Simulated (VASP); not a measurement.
Set up this calculation in VASP 6.6.1, as the native input.

* Task: single point
* Functional: PBE
* Dispersion: D3(BJ)
* Potentials or basis: VASP PAW PBE potentials, release 64 (Ga_d, Sb)
* Cutoff: 400 eV
* k mesh: 6 × 6 × 1
* Occupations: gaussian, width 0.05 eV
* Spin: no spin polarisation
* Dipole correction: yes
* Further INCAR settings: ALGO = Normal; EDIFF = 1e-06; NBANDS = 26; NELMDL = -8

The structure of GaSb lies in POSCAR:

```
GaSb
1.0
    4.3491655207      0.0000000000      0.0000000000
   -2.1745827604      3.7664878262      0.0000000000
    0.0000000000      0.0000000000     18.9102906451
Ga Sb
2 2
Direct
    0.3333333333      0.6666666667      0.2752546442
    0.8888888889      0.1111111111      0.5928142965
    0.6666666667      0.3333333333      0.2379656709
    0.5555555556      0.4444444444      0.5555253232
```

This cell differs from its parent crystal: layers slid over each other.

One way to write it, as run:

INCAR

```
PREC = Accurate
ENCUT = 400
EDIFF = 1E-6
ISMEAR = 0
SIGMA = 0.05
LREAL = False
LASPH = True
NELM = 120
ALGO = Normal
ISIF = 2
LWAVE = False
LCHARG = False
LDIPOL = True
IDIPOL = 3
DIPOL = 0.5 0.5 0.415
GGA = PE
IVDW = 12
NBANDS = 26
GGA_COMPAT = False
NELMDL = -8
```

KPOINTS

```
regular mesh
0
Gamma
  6 6 1
```

Potentials or basis: VASP PAW PBE potentials, release 64 (Ga_d, Sb).

The run is started by

```sh
$ cat potpaw_PBE.64/Ga_d/POTCAR potpaw_PBE.64/Sb/POTCAR > POTCAR
$ mpirun -np 1 vasp_std > vasp.out
```

Results of the run:

```yaml
Largest_force: 0.066 eV/Å
Band_gap_on_the_k_mesh: 0.42 eV
Dispersion_energy_per_atom: -0.160 eV
```

Caveat: the cell differs from its parent crystal (layers slid over each other); semilocal functionals underestimate gaps, and a narrow one can read as zero; spin-orbit coupling is left out, which moves the levels of the heavy elements.

Wall time 100 s on 1 thread of Intel Xeon 8481C (shared host), peak memory 0.32 GiB.
